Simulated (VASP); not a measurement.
Here is a VASP 6.6.1 calculation.

The input INCAR:

```
SYSTEM = RbTlS
  PREC = Accurate
  ENCUT = 500
  EDIFF = 1E-6
  ISMEAR = 0
  SIGMA = 0.15
  LREAL = .FALSE.
  LASPH = .TRUE.
  NELM = 120
  ALGO = Normal
  ISIF = 2
  LWAVE = .FALSE.
  LCHARG = .FALSE.
  GGA = PE
  NBANDS = 21
  GGA_COMPAT = .FALSE.
```

Contents of KPOINTS:

```
Automatic mesh
0
G
  4 4 2
  0 0 0
```

Contents of POSCAR:

```
RbTlS
1.0
    4.4172177891      0.0000000000      0.0000000000
    0.0000000000      4.4172177891      0.0000000000
    0.0000000000      0.0000000000      6.7976832202
Rb Tl S
1 1 1
Direct
    0.5000000000      0.5000000000      0.0000000000
    0.5000000000      0.5000000000      0.5000000000
    0.0000000000      0.0000000000      0.0000000000
```

Potentials or basis: VASP PAW PBE potentials, release 64 (Rb_sv, Tl_d, S).

Command:

```console
$ cat potpaw_PBE.64/Rb_sv/POTCAR potpaw_PBE.64/Tl_d/POTCAR potpaw_PBE.64/S/POTCAR > POTCAR
$ mpirun -np 1 vasp_std > vasp.out
```

Question: Estimate the pressure.

Answer: 0.4 GPa.

Question: Predict the band gap on the k mesh.

Answer: Zero (bands 14 and 15 overlap by 0.47 eV).

Stress tensor (GPa, compression positive):
```
0.44 0.00 0.00
0.00 0.44 0.00
0.00 0.00 0.24
```

Caveat: the k points lie up to 0.46 Å⁻¹ apart; spin-orbit coupling is left out, which moves the levels of the heavy elements.

Timing: the PBE single point behind this (3 atoms in its input) took 37 s (wall time) on one MPI rank of Intel Xeon 8481C. The host was shared with other jobs.
